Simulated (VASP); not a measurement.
# FeGe (Pm-3m) in VASP: relaxation of cell and atoms with PBE

Aim: the relaxation of cell and atoms of FeGe with PBE.

Program: VASP 6.6.1. These are calculated values, not measurements. Logs are shortened: lines on timing, memory, paths and dates and some standing lists are left out, and cuts for length are marked.

## Step 1: The cell of the first run

Symmetry: Pm-3m, No. 221, cubic system. The conventional cell has a = 2.898 Å, b = 2.898 Å, c = 2.898 Å, α = 90.00°, β = 90.00°, γ = 90.00°. Fe (site symmetry m-3m) has 8 Ge at 2.51 Å and 6 Fe at 2.90 Å within 3.3 Å. Within 3.3 Å of Ge (site symmetry m-3m) lie 8 Fe at 2.51 Å and 6 Ge at 2.90 Å.

The cell was generated, and may not be a known phase.

## Step 2: Relaxation of cell and atoms, PBE

Input file INCAR:

```
SYSTEM = FeGe
ALGO = Normal
EDIFF = 1E-6
EDIFFG = -0.01
ENCUT = 600
GGA = PE
IBRION = 2
ISIF = 3
ISMEAR = 0
LASPH = .True.
LCHARG = .False.
LREAL = .False.
LWAVE = .False.
NELM = 80
NSW = 100
PREC = Accurate
SIGMA = 0.1
```

Input file KPOINTS:

```
k-points
0
Gamma
  20 20 20
  0 0 0
```

Input file POSCAR:

```
FeGe
1.0
    2.8984636767      0.0000000000      0.0000000000
    0.0000000000      2.8984636767      0.0000000000
    0.0000000000      0.0000000000      2.8984636767
Fe Ge
1 1
Direct
    0.0000000000      0.0000000000      0.0000000000
    0.5000000000      0.5000000000      0.5000000000
```

Potentials or basis: VASP PAW PBE potentials, release 64 (Fe, Ge_d).

On the command line:

```console
> cat potpaw_PBE.64/Fe/POTCAR potpaw_PBE.64/Ge_d/POTCAR > POTCAR
> mpirun -np 1 vasp_std > vasp.out
```

OUTCAR:

```text
SYSTEM = FeGe
   EDIFF = 1E-6
   EDIFFG = -0.01
   ENCUT = 600
   GGA = PE
   IBRION = 2
   ISIF = 3
   ISMEAR = 0
   LASPH = .True.
   LREAL = .False.
   NELM = 80
   NSW = 100
   PREC = Accurate

 ion  position               nearest neighbor table
   1  0.000  0.000  0.000-   2 2.51   2 2.51   2 2.51   2 2.51   2 2.51   2 2.51   2 2.51   2 2.51

   2  0.500  0.500  0.500-   1 2.51   1 2.51   1 2.51   1 2.51   1 2.51   1 2.51   1 2.51   1 2.51

  LATTYP: Found a simple cubic cell.
 ALAT       =     2.8984636767

  Lattice vectors:

 A1 = (   2.8984636767,   0.0000000000,   0.0000000000)
 A2 = (   0.0000000000,   2.8984636767,   0.0000000000)
 A3 = (   0.0000000000,   0.0000000000,   2.8984636767)

Analysis of symmetry for initial positions (statically):
=====================================================================
 Subroutine PRICEL returns:
 Original cell was already a primitive cell.

 Routine SETGRP: Setting up the symmetry group for a
 simple cubic supercell.

 Subroutine GETGRP returns: Found 48 space group operations
 (whereof 48 operations were pure point group operations)
 out of a pool of 48 trial point group operations.

The static configuration has the point symmetry O_h .

Analysis of symmetry for dynamics (positions and initial velocities):
=====================================================================
 Subroutine PRICEL returns:
 Original cell was already a primitive cell.

 Routine SETGRP: Setting up the symmetry group for a
 simple cubic supercell.

 Subroutine GETGRP returns: Found 48 space group operations
 (whereof 48 operations were pure point group operations)
 out of a pool of 48 trial point group operations.

The dynamic configuration has the point symmetry O_h .

 Subroutine INISYM returns: Found 48 space group operations
 (whereof 48 operations are pure point group operations),
 and found     1 'primitive' translations

----------------------------------------------------------------------------------------

                                     Primitive cell

  volume of cell :      24.3503

  direct lattice vectors                    reciprocal lattice vectors
     2.898463677  0.000000000  0.000000000     0.345010361  0.000000000  0.000000000
     0.000000000  2.898463677  0.000000000     0.000000000  0.345010361  0.000000000
     0.000000000  0.000000000  2.898463677     0.000000000  0.000000000  0.345010361

  length of vectors
     2.898463677  2.898463677  2.898463677     0.345010361  0.345010361  0.345010361

  position of ions in fractional coordinates (direct lattice)
     0.000000000  0.000000000  0.000000000
     0.500000000  0.500000000  0.500000000

  ion indices of the primitive-cell ions
   primitive index   ion index
                 1           1
                 2           2

----------------------------------------------------------------------------------------

 KPOINTS: k-points

Automatic generation of k-mesh.
 Grid dimensions read from file:
 generate k-points for:   20   20   20

 Generating k-lattice:

  Cartesian coordinates                     Fractional coordinates (reciprocal lattice)
     0.017250518  0.000000000  0.000000000     0.050000000  0.000000000  0.000000000
     0.000000000  0.017250518  0.000000000     0.000000000  0.050000000  0.000000000
     0.000000000  0.000000000  0.017250518     0.000000000  0.000000000  0.050000000

  Length of vectors
     0.017250518  0.017250518  0.017250518

  Shift w.r.t. Gamma in fractional coordinates (k-lattice)
     0.000000000  0.000000000  0.000000000

 Subroutine IBZKPT returns following result:
 ===========================================

 Found    286 irreducible k-points:

 Following reciprocal coordinates:
            Coordinates               Weight
  0.000000  0.000000  0.000000      1.000000
  0.050000  0.000000  0.000000      6.000000
  0.100000  0.000000  0.000000      6.000000
  0.150000  0.000000  0.000000      6.000000
  0.200000  0.000000  0.000000      6.000000
  0.250000  0.000000  0.000000      6.000000
[... 16 lines left out ...]
  0.150000  0.100000  0.000000     24.000000
  0.200000  0.100000  0.000000     24.000000
 [... further k-points ...]
   k-points           NKPTS =    286   k-points in BZ     NKDIM =    286   number of bands    NBANDS=     15
   number of dos      NEDOS =    301   number of ions     NIONS =      2
   total plane-waves  NPLWV =  13824
   dimension x,y,z NGX =    24 NGY =   24 NGZ =   24
   dimension x,y,z NGXF=    48 NGYF=   48 NGZF=   48
   ions per type =               1   1
   NGX,Y,Z   is equivalent  to a cutoff of  13.77, 13.77, 13.77 a.u.
   NGXF,Y,Z  is equivalent  to a cutoff of  27.53, 27.53, 27.53 a.u.
 SYSTEM =  FeGe
   PREC   = accura    normal or accurate (medium, high low for compatibility)
   ISTART =      0    job   : 0-new  1-cont  2-samecut
   ICHARG =      2    charge: 1-file 2-atom 10-const
   ISPIN  =      1    spin polarized calculation?
   LNONCOLLINEAR =      F non collinear calculations
   LSORBIT =      F    spin-orbit coupling
   LASPH  =      T    aspherical Exc in radial PAW
   ENCUT  =  600.0 eV  44.10 Ry    6.64 a.u.   5.79  5.79  5.79*2*pi/ulx,y,z
   NELM   =     80;   NELMIN=  2; NELMDL= -5     # of ELM steps
   EDIFF  = 0.1E-05   stopping-criterion for ELM
   LREAL  =      F    real-space projection
   EDIFFG = -.1E-01   stopping-criterion for IOM
   NSW    =    100    number of steps for IOM
   IBRION =      2    ionic relax: 0-MD 1-quasi-New 2-CG
   NFREE  =      1    steps in history (QN), initial steepest desc. (CG)
   ISIF   =      3    stress and relaxation
   ISYM   =      2    0-nonsym 1-usesym 2-fastsym
   POTIM  = 0.5000    time-step for ionic-motion
   TEBEG  =    0.0;   TEEND  =   0.0 temperature during run
   PSTRESS=    0.0 pullay stress
   NELECT =      22.0000    total number of electrons
   NUPDOWN=      -1.0000    fix difference up-down
   EMIN   =  10.00;   EMAX   =-10.00  energy-range for DOS
   EFERMI =   0.00;   METHOD = LEGACY
   ISMEAR =     0;   SIGMA  =   0.10  broadening in eV -4-tet -1-fermi 0-gaus
   EFERMI_NEDOS =   21; number of points for ismear=-14 and -15
   IALGO  =     38    algorithm
   IMIX   =      4    mixing-type and parameters
     AMIX     =   0.40;   BMIX     =  1.00
     AMIX_MAG =   1.60;   BMIX_MAG =  1.00
  volume/ion in A,a.u.               =      12.18        82.16
  Fermi-wavevector in a.u.,A,eV,Ry     =   1.582637  2.990749 34.079036  2.504739
  Thomas-Fermi vector in A             =   2.682529
   LORBIT       =      0    0 simple, 1 ext, 2 COOP (PROOUT), +10 PAW based schemes
   GGA     = PE    functional components
   LHFCALC =     F    Hartree Fock is set to
   AEXX    =    0.0000 exact exchange contribution
   IVDW    =     0    specifies the selected vdW correction
   LEPSILON=     F    determine dielectric tensor
   LRPA    =     F    only Hartree local field effects (RPA)
 conjugate gradient relaxation of ions
 non-spin polarized calculation
 Gauss-broadening in eV      SIGMA  =   0.10
  energy-cutoff  :      600.00
  volume of cell :       24.35
 maximum number of plane-waves:       840
 NGX is ok and might be reduce to    24
   NGX = 11   NGY = 11   NGZ = 11

--------------------------------------- Ionic step        1  -------------------------------------------

 number of electron      22.0000008 magnetization

 Free energy of the ion-electron system (eV)
  ---------------------------------------------------
  ext. energy  EPLUGINS =         0.00000000
  ---------------------------------------------------
  free energy    TOTEN  =       -12.74488528 eV

  energy without entropy =      -12.74236233  energy(sigma->0) =      -12.74362380

------------------------ aborting loop because EDIFF is reached ----------------------------------------

  FORCE on cell =-STRESS in cart. coord.  units (eV):
  Direction    XX          YY          ZZ          XY          YZ          ZX
  --------------------------------------------------------------------------------------
  -------------------------------------------------------------------------------------
  Total       -0.1053058     -0.1053058     -0.1053058     -0.0000000     -0.0000000      0.0000000
  in kB       -6.9288211     -6.9288211     -6.9288211     -0.0000000     -0.0000000      0.0000000
  external PRESSURE =      -6.9288211 kB  Pullay stress =       0.0000000 kB

 VOLUME and BASIS-vectors are now :
 -----------------------------------------------------------------------------
  energy-cutoff  :      600.00
  volume of cell :       24.35
      direct lattice vectors                 reciprocal lattice vectors
     2.898463677  0.000000000  0.000000000     0.345010361  0.000000000  0.000000000
     0.000000000  2.898463677  0.000000000     0.000000000  0.345010361  0.000000000
     0.000000000  0.000000000  2.898463677     0.000000000  0.000000000  0.345010361
[... 37 lines left out ...]
 POSITION                                       TOTAL-FORCE (eV/Angst)
 -----------------------------------------------------------------------------------
      0.00000      0.00000      0.00000         0.000000      0.000000      0.000000
      1.44555      1.44555      1.44555        -0.000000     -0.000000      0.000000
 -----------------------------------------------------------------------------------
    total drift:                                0.000000      0.000000     -0.000000

  FREE ENERGIE OF THE ION-ELECTRON SYSTEM (eV)
  ---------------------------------------------------
  free  energy   TOTEN  =       -12.7448518544 eV

  energy  without entropy=      -12.7422910721  energy(sigma->0) =      -12.74357146

--------------------------------------- Ionic step        3  -------------------------------------------

 number of electron      22.0000006 magnetization

 Free energy of the ion-electron system (eV)
  ---------------------------------------------------
  ext. energy  EPLUGINS =         0.00000000
  ---------------------------------------------------
  free energy    TOTEN  =       -12.74507056 eV

  energy without entropy =      -12.74252547  energy(sigma->0) =      -12.74379802

 E-fermi :   8.9568     XC(G=0): -13.2470

 val. band max:        8.9429105657   @ k =   0.4500   0.4000   0.3000
 cond. band min:       8.9584869143   @ k =   0.4500   0.3500   0.3000
 fundamental gap:      0.0155763486
 Fermi energy:         8.9567834014

 k-point     1 :       0.0000    0.0000    0.0000
  band No.  band energies     occupation
      1     -16.0167      2.00000
      2     -16.0167      2.00000
      3     -15.8876      2.00000
      4     -15.8876      2.00000
      5     -15.8876      2.00000
      6      -4.9287      2.00000
      7       6.2300      2.00000
      8       6.2300      2.00000
      9       8.4782      2.00000
     10       8.4782      2.00000
     11       8.4782      2.00000
     12      11.9961      0.00000
     13      11.9961      0.00000
     14      11.9961      0.00000
     15      18.6745      0.00000
[... 397 lines left out ...]
 k-point    24 :       0.2000    0.1000    0.0000
  band No.  band energies     occupation
      1     -16.0044      2.00000
      2     -15.9693      2.00000
      3     -15.9049      2.00000
      4     -15.9003      2.00000
      5     -15.8892      2.00000
      6      -4.0429      2.00000
      7       5.4404      2.00000
      8       6.2931      2.00000
      9       7.6013      2.00000
     10       7.8407      2.00000
     11       8.3995      2.00000
     12       9.9176      0.00000
     13      12.1986      0.00000
     14      13.6223      0.00000
     15      18.8080      0.00000

 [... further k-points ...]

------------------------ aborting loop because EDIFF is reached ----------------------------------------

  FORCE on cell =-STRESS in cart. coord.  units (eV):
  Direction    XX          YY          ZZ          XY          YZ          ZX
  --------------------------------------------------------------------------------------
  -------------------------------------------------------------------------------------
  Total        0.0025378      0.0025378      0.0025378     -0.0000000     -0.0000000      0.0000000
  in kB        0.1675931      0.1675931      0.1675931     -0.0000000     -0.0000000      0.0000000
  external PRESSURE =       0.1675931 kB  Pullay stress =       0.0000000 kB

 VOLUME and BASIS-vectors are now :
 -----------------------------------------------------------------------------
  energy-cutoff  :      600.00
  volume of cell :       24.26
      direct lattice vectors                 reciprocal lattice vectors
     2.894919028 -0.000000000  0.000000000     0.345432805  0.000000000  0.000000000
    -0.000000000  2.894919028  0.000000000     0.000000000  0.345432805  0.000000000
    -0.000000000 -0.000000000  2.894919028    -0.000000000 -0.000000000  0.345432805

 POSITION                                       TOTAL-FORCE (eV/Angst)
 -----------------------------------------------------------------------------------
      0.00000      0.00000      0.00000         0.000000      0.000000      0.000000
      1.44746      1.44746      1.44746        -0.000000     -0.000000      0.000000
 -----------------------------------------------------------------------------------
    total drift:                                0.000000      0.000000     -0.000000

  FREE ENERGIE OF THE ION-ELECTRON SYSTEM (eV)
  ---------------------------------------------------
  free  energy   TOTEN  =       -12.7450705583 eV

  energy  without entropy=      -12.7425254746  energy(sigma->0) =      -12.74379802

 reached required accuracy - stopping structural energy minimisation
```

Run time: 3.7 min. Hardware: 1 thread of Intel Xeon 8259CL, shared host; peak memory 0.27 GiB.

What came out:

| Item | Value |
| --- | --- |
| Free energy | -12.7451 eV |
| Relaxed volume | 12.13 Å³/atom |
| Relaxed cell | a = 2.895 Å, b = 2.895 Å, c = 2.895 Å, α = 90.00°, β = 90.00°, γ = 90.00° |
| Space group after relaxing (to 0.1 Å) | Pm-3m (No. 221) |
| Energy gained by relaxing | 0.1 meV/atom |
| Ionic steps | 3 |
| Pressure after relaxing | 0.0 GPa |
| Band gap on the k mesh | zero (bands 11 and 12 overlap by 0.45 eV) |

The path:
```
step  energy change (eV)  largest force (eV/Å)  pressure (GPa)  volume (Å³)
   1              0.0000                0.0000           -0.69        24.35
   2              0.0000                0.0000            0.75        24.17
   3             -0.0002                0.0000            0.02        24.26
```

Final structure:
```
Fe Ge
1.0
     2.89492    0.00000    0.00000
     0.00000    2.89492    0.00000
     0.00000    0.00000    2.89492
Fe Ge
1 1
Direct
  0.00000 0.00000 0.00000
  0.50000 0.50000 0.50000
```

Caveat: the run has no spin polarisation. Spin polarisation is off, so any magnetic state and its effect on volume and gap are missing.
